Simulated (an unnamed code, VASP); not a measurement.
# WS2: VASP beside the unnamed code

```
W S
1.0
     3.21211    0.00000    0.00000
    -1.60606    2.78177    0.00000
     0.00000    0.00000   30.83257
W S
1 2
Cartesian
  0.0000 1.8545 9.0000
  1.6061 0.9273 10.5488
  1.6061 0.9273 7.4512
```

Change from the starting cell: hydrostatic strain +1.0%.

Alike in both runs: task single point; functional HSE06; k mesh 6 × 6 × 1; no spin polarisation.

|  | VASP | unnamed code |
| --- | --- | --- |
| version | VASP 6.6.1 | unnamed code |
| potentials or method | VASP PAW PBE potentials, release 64 (W_sv, S) | plane waves, PAW |
| plane-wave cutoff (eV) | 520 | 420 |
| occupations | gaussian, width 0.01 eV | fixed |
| valence electrons in the cell | 26 | 26 |

```tsv
	VASP	unnamed code	unnamed code less VASP
gap on the k mesh at the Fermi level (eV)	2.05	2.03	-0.015
rms of the force components (eV/Å)	0.117	0.091	-0.0260
```

Atom by atom the forces differ by 0.026 eV/Å (rms over components). The unnamed code's warnings: stress exchange threshold loose, stress scf threshold loose.

Neither program's run includes spin-orbit coupling.

Cost of the runs:

- unnamed code: 19 s of wall time on 1 NVIDIA H100 GPU, with 2 threads of an AMD EPYC 7R13 (Zen 3).

Each run was timed once on a host shared with other jobs, which can slow it. A run may also have computed things that aren't shown. The unnamed code was a development build.
